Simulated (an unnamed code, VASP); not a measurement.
# Ru: VASP beside the unnamed code

```
Ru
1.0
     2.67894    0.00000    0.00000
     1.33947    2.32003    0.00000
     0.00000    0.00000   38.81000
Ru
11
Direct
  0.00000 0.00000 0.22316
  0.33333 0.33333 0.27694
  0.00000 0.00000 0.33259
  0.33333 0.33333 0.38860
  0.00000 0.00000 0.44434
  0.33333 0.33333 0.50000
  0.00000 0.00000 0.55566
  0.33333 0.33333 0.61140
  0.00000 0.00000 0.66741
  0.33333 0.33333 0.72306
  0.00000 0.00000 0.77684
```

Alike in both runs: functional PBE; k mesh 16 × 16 × 1; occupations gaussian, width 0.1 eV; no spin polarisation.

The unnamed code relaxed the structure, and its values are those at the end. VASP's run is a single point on that final structure, the one shown.

```csv
,VASP,unnamed code
version,VASP 6.6.1,unnamed code
potentials or method,"VASP PAW PBE potentials, release 64 (Ru_pv)","scalar-relativistic, plane waves, PAW"
plane-wave cutoff (eV),520,420
valence electrons in the cell,154,176
```

VASP gave:

```
gap on the k mesh at the Fermi level (eV) : none
rms of the force components (eV/Å)        : 0.003
```

**Question.** Which values does the unnamed code return?

**Answer.** gap on the k mesh at the Fermi level (eV): none; rms of the force components (eV/Å): 0.000.

A gap of «none» marks a metal or a gap that the smearing closes. With one functional, cell and mesh, what is left measures potentials, basis and numerics. VASP's potentials hold 154 valence electrons a cell and the unnamed code's 176, so a difference there can come from the potentials and not from the codes.

Time and hardware:

|  | VASP | unnamed code |
| --- | --- | --- |
| wall time | not given | 26 s |
| run on | 1 core | 4 threads |
| processor | Intel Xeon Platinum 8488C (Sapphire Rapids) | AMD EPYC 9R45 (Zen 5) |
| launch command | `mpirun -np 1 vasp_std > vasp.out` | `dft run input.yaml --threads 4 --pin off --max-ram 8192MiB --backend cpu --events-out ev --progress --plain --runs-dir out` |

Each run was timed once on a host shared with other jobs, which can slow it. The unnamed code's time covers its whole relaxation, of 4 steps. The unnamed code was a development build.
